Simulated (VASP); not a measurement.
# CoSi2 in VASP: further runs, part 2 of 2

VASP 6.6.1. Earlier steps stand in the parts before.

## Step 3: Single point, PBEsol

This run uses another cell than the first one: it holds 3 atoms, not 6.

INCAR reads:

```
SYSTEM = CoSi2
PREC = Accurate
ENCUT = 520
EDIFF = 1E-7
ISMEAR = 0
SIGMA = 0.1
LREAL = .False.
LASPH = .True.
NELM = 80
ALGO = Normal
ISIF = 2
LWAVE = .False.
LCHARG = .True.
GGA = PS
LELF = .True.
LVHAR = .True.
NBANDS = 16
ISYM = 0
```

KPOINTS reads:

```
Automatic mesh
0
Gamma
  9 7 18
  0 0 0
```

POSCAR reads:

```
CoSi2
1.0
    3.7565103887      0.0000000000      0.0000000000
    0.0000000000      5.3125079389      0.0000000000
    1.8782551944      2.6562539695      1.8782551944
Co Si
1 2
Direct
    0.0000000000      0.0000000000      0.0000000000
    0.5000000000      0.2500000000      0.0000000000
    0.5000000000      0.7500000000      0.0000000000
```

Potentials or basis: VASP PAW PBE potentials, release 64 (Co, Si).

On the command line:

```
cat potpaw_PBE.64/Co/POTCAR potpaw_PBE.64/Si/POTCAR > POTCAR
mpirun -np 1 vasp_std > vasp.out
```

OUTCAR:

```text
SYSTEM = CoSi2
   PREC = Accurate
   ENCUT = 520
   EDIFF = 1E-7
   ISMEAR = 0
   LREAL = .False.
   LASPH = .True.
   NELM = 80
   ISIF = 2
   GGA = PS
   ISYM = 0

 ion  position               nearest neighbor table
   1  0.000  0.000  0.000-   2 2.30   3 2.30   2 2.30   3 2.30   3 2.30   2 2.30   3 2.30   2 2.30

   2  0.500  0.250  0.000-   1 2.30   1 2.30   1 2.30   1 2.30   3 2.66   3 2.66   3 2.66   3 2.66
                             3 2.66   3 2.66
   3  0.500  0.750  0.000-   1 2.30   1 2.30   1 2.30   1 2.30   2 2.66   2 2.66   2 2.66   2 2.66
                             2 2.66   2 2.66
[... 638 lines left out ...]
  Direction    XX          YY          ZZ          XY          YZ          ZX
  --------------------------------------------------------------------------------------
  -------------------------------------------------------------------------------------
  Total        0.0057138      0.0666691     -0.0011107      0.0000045      0.0441340      0.0000038
  in kB        0.2442281      2.8496835     -0.0474773      0.0001934      1.8864477      0.0001642
  external PRESSURE =       1.0154781 kB  Pullay stress =       0.0000000 kB

 VOLUME and BASIS-vectors are now :
 -----------------------------------------------------------------------------
  energy-cutoff  :      520.00
  volume of cell :       37.48
      direct lattice vectors                 reciprocal lattice vectors
     3.756510389  0.000000000  0.000000000     0.266204508  0.000000000 -0.266204508
     0.000000000  5.312507939  0.000000000     0.000000000  0.188235013 -0.266204508
     1.878255194  2.656253969  1.878255194     0.000000000  0.000000000  0.532409016

 POSITION                                       TOTAL-FORCE (eV/Angst)
 -----------------------------------------------------------------------------------
      0.00000      0.00000      0.00000         0.000000      0.000000     -0.000000
      1.87826      1.32813      0.00000        -0.000000      0.002390      0.011834
      1.87826      3.98438      0.00000         0.000000     -0.002390     -0.011833
 -----------------------------------------------------------------------------------
    total drift:                                0.000000      0.000000     -0.000000

  FREE ENERGIE OF THE ION-ELECTRON SYSTEM (eV)
  ---------------------------------------------------
  free  energy   TOTEN  =       -20.9826053677 eV

  energy  without entropy=      -20.9772852712  energy(sigma->0) =      -20.97994532
```

OSZICAR:

```text
N       E                     dE             d eps       ncg     rms          rms(c)
DAV:   1     0.592566595661E+02    0.59257E+02   -0.68124E+03 18288   0.102E+03
DAV:   2    -0.194220175526E+02   -0.78679E+02   -0.70040E+02 20456   0.203E+02
DAV:   3    -0.225564596311E+02   -0.31344E+01   -0.30756E+01 23568   0.449E+01
DAV:   4    -0.226103769180E+02   -0.53917E-01   -0.53885E-01 21944   0.563E+00
DAV:   5    -0.226120273905E+02   -0.16505E-02   -0.16504E-02 24104   0.102E+00    0.154E+01
DAV:   6    -0.262673044870E+02   -0.36553E+01   -0.26463E+01 19120   0.107E+02    0.178E+01
DAV:   7    -0.210315597559E+02    0.52357E+01   -0.11741E+01 22864   0.834E+01    0.341E+00
DAV:   8    -0.210201564161E+02    0.11403E-01   -0.78468E-01 21904   0.574E+00    0.193E+00
DAV:   9    -0.209830796900E+02    0.37077E-01   -0.90225E-02 21776   0.556E+00    0.492E-01
DAV:  10    -0.209827551526E+02    0.32454E-03   -0.64083E-03 26136   0.123E+00    0.125E-01
DAV:  11    -0.209825951486E+02    0.16000E-03   -0.71101E-04 25648   0.473E-01    0.384E-02
DAV:  12    -0.209826073536E+02   -0.12205E-04   -0.42469E-05 21640   0.475E-02    0.156E-02
DAV:  13    -0.209826051884E+02    0.21652E-05   -0.39548E-06 26880   0.320E-02    0.606E-03
DAV:  14    -0.209826053083E+02   -0.11991E-06   -0.72224E-07 27680   0.913E-03    0.251E-03
DAV:  15    -0.209826053677E+02   -0.59378E-07   -0.56258E-08 12320   0.452E-03
   1 F= -.20982605E+02 E0= -.20979945E+02  d E =-.532010E-02
```

stdout:

```text
POSCAR found type information on POSCAR CoSi
 POSCAR found :  2 types and       3 ions
 scaLAPACK will be used
 -----------------------------------------------------------------------------
|                                                                             |
|                                                                             |
|     You enforced a specific xc type in the INCAR file but a different       |
[... 22 lines left out ...]
 -----------------------------------------------------------------------------

 POSCAR, INCAR and KPOINTS ok, starting setup
 FFT: planning ... GRIDC
 FFT: planning ... GRID_SOFT
 FFT: planning ... GRID
 WAVECAR not read
 entering main loop
```

Wall time 7.2 min (1 thread of Intel Xeon Platinum 8488C (Sapphire Rapids), shared host); peak memory 0.45 GiB.

What came out:

| Property | Result |
| --- | --- |
| Free energy | -20.9826 eV |
| Pressure | 0.1 GPa |
| Band gap on the k mesh | zero (an odd number of electrons rules out a gap without spin polarisation) |

Caveat: the PAW data sets were made with another functional, which shifts forces and pressure a little; the run has no spin polarisation. Spin polarisation is off, so any magnetic state and its effect on volume and gap are missing.

## Step 4: Single point, PBEsol (uniaxial strain along c: +1.5 %)

INCAR reads:

```
  PREC = Accurate
  ENCUT = 520
  EDIFF = 1E-7
  ISMEAR = 0
  SIGMA = 0.1
  LREAL = False
  LASPH = True
  NELM = 80
  ALGO = Normal
  ISIF = 2
  LWAVE = False
  LCHARG = False
  GGA = PS
  NBANDS = 26
```

KPOINTS reads:

```
Automatic mesh
0
Gamma
  10 10 8
```

POSCAR reads:

```
CoSi2
1.0
    2.6462930137      2.6462930137      0.0000000000
   -2.6462930137      2.6462930137      0.0000000000
    0.0000000000      0.0000000000      5.3921955512
Co Si
2 4
Direct
    0.0000000000      0.0000000000      0.0000000000
    0.5000000000      0.5000000000      0.5000000000
    0.0000000000      0.5000000000      0.7500000000
    0.5000000000      0.0000000000      0.7500000000
    0.5000000000      0.0000000000      0.2500000000
    0.0000000000      0.5000000000      0.2500000000
```

On the command line:

```
cat potpaw_PBE.64/Co/POTCAR potpaw_PBE.64/Si/POTCAR > POTCAR
mpirun -np 1 vasp_std > vasp.out
```

Wall time 1.9 min (1 thread of AMD EPYC 9R45 (Zen 5), shared host); peak memory 0.27 GiB.

It converged, with:

```
Free energy            : -41.9661 eV
Pressure               : -1.3 GPa
Band gap on the k mesh : zero (bands 17 and 18 overlap by 3.23 eV)
```

Stress tensor (GPa, compression positive):
```
-0.70  0.00  0.00
 0.00 -0.70  0.00
 0.00  0.00 -2.44
```

Levels at points of the mesh, in eV from the Fermi level:
| k point | band 15 | band 16 | band 17 | band 18 | band 19 | band 20 |
| --- | --- | --- | --- | --- | --- | --- |
| (0.00, 0.00, 0.00) | -1.35 | 0.97 | 1.75 | 2.95 | 3.30 | 3.42 |
| (0.50, 0.00, 0.00) | -1.17 | -1.17 | 0.35 | 0.35 | 2.64 | 2.64 |
| (0.50, 0.50, 0.00) | -1.95 | -1.95 | -1.36 | -1.36 | 1.61 | 1.61 |
| (0.00, 0.00, 0.50) | -0.31 | -0.31 | -0.31 | -0.31 | 1.57 | 1.57 |
| (0.50, 0.00, 0.50) | -0.54 | -0.54 | -0.40 | -0.40 | 2.72 | 2.72 |
| (0.50, 0.50, 0.50) | -1.45 | -1.45 | -0.72 | -0.72 | 3.64 | 3.64 |

Caveat: the cell differs from its parent crystal (uniaxial strain along c: +1.5 %); the PAW data sets were made with another functional, which shifts forces and pressure a little; the run has no spin polarisation. Spin polarisation is off, so any magnetic state and its effect on volume and gap are missing.

## Step 5: Summary

| cell | k mesh | gap on the mesh (eV) | pressure (GPa) |
| --- | --- | --- | --- |
| a = 3.735, b = 3.735, c = 5.392 Å, 6 atoms, atomic positions A | 10 × 10 × 8 | none | -0.5 |
| a = 3.757, b = 5.313 Å, angles 45.0, 60.0, 90.0°, 3 atoms, atomic positions B | 9 × 7 × 18 | none | 0.1 |
| a = 3.742, b = 3.742, c = 5.392 Å, 6 atoms, atomic positions A | 10 × 10 × 8 | none | -1.3 |

Alike in all rows: task single point; level PBEsol; potentials or basis VASP PAW PBE potentials, release 64 (Co, Si); no spin polarisation; cutoff (eV) 520; smearing gaussian 0.1 eV.

Caveats: the PAW data sets were made with another functional, which shifts forces and pressure a little; the run has no spin polarisation.

Absolute energies hang on the potentials; compare differences alone.
